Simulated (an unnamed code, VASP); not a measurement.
ScW3: VASP beside the unnamed code

The input INCAR:

```
  PREC = Accurate
  ENCUT = 500
  EDIFF = 1E-6
  ISMEAR = 0
  SIGMA = 0.1
  LREAL = F
  LASPH = T
  NELM = 120
  ALGO = Normal
  ISIF = 2
  LWAVE = F
  LCHARG = F
  GGA = PE
  NBANDS = 34
  GGA_COMPAT = F
```

KPOINTS

```
regular mesh
0
Gamma
  12 12 12
```

The input POSCAR:

```
ScW3
1.0
    0.0000000000      3.2277657445      3.2277657445
    3.2277657445      0.0000000000      3.2277657445
    3.2277657445      3.2277657445      0.0000000000
Sc W
1 3
Direct
    0.0000000000      0.0000000000      0.0000000000
    0.2500000000      0.2500000000      0.2500000000
    0.7500000000      0.7500000000      0.7500000000
    0.5000000000      0.5000000000      0.5000000000
```

Input for the unnamed code:

```yaml
crystal:
  lattice:
    - [0.0, 3.2277657445, 3.2277657445]
    - [3.2277657445, 0.0, 3.2277657445]
    - [3.2277657445, 3.2277657445, 0.0]
  atoms:
    - { symbol: Sc, position: [0.0, 0.0, 0.0] }
    - { symbol: W, position: [0.25, 0.25, 0.25] }
    - { symbol: W, position: [0.75, 0.75, 0.75] }
    - { symbol: W, position: [0.5, 0.5, 0.5] }
basis:
  ecutwfc: 420
  precision: f64
  xc_grid: 4
kpoints:
  mp_grid: { grid: [12, 12, 12] }
hamiltonian:
  xc: pbe
scf:
  occupations: { method: gaussian, width: 0.1 }
  eigensolver: { kind: davidson }
output:
  forces: true
  eigenvalues: true
  stress: true
```

Alike in both runs: task single point; functional PBE; k mesh 12 × 12 × 12; occupations gaussian, width 0.1 eV; no spin polarisation.

```csv
,VASP,unnamed code
version,VASP 6.6.1,unnamed code
potentials or method,"VASP PAW PBE potentials, release 64 (Sc_sv, W_sv)","scalar-relativistic, plane waves, PAW"
plane-wave cutoff (eV),500,420
valence electrons in the cell,53,53
```

The unnamed code gave:

| Property | Result |
| --- | --- |
| gap on the k mesh at the Fermi level (eV) | none |
| pressure (GPa) | 0.0 |

Question: Which values does VASP return?

Answer: gap on the k mesh at the Fermi level (eV): none; pressure (GPa): 0.4.

A gap of «none» marks a metal or a gap that the smearing closes.

Neither program's run includes spin-orbit coupling.

Time and hardware:

- unnamed code: 17 s of wall time on 1 thread of an Intel Xeon at 2.7 GHz, started by `dft run input.yaml --threads 1 --pin off --max-ram 2560MiB --backend cpu --events-out ev --progress --plain --runs-dir out`.

Each run was timed once on a shared host, so it is rough. A time includes anything else that the run computed. The unnamed code was a development build.
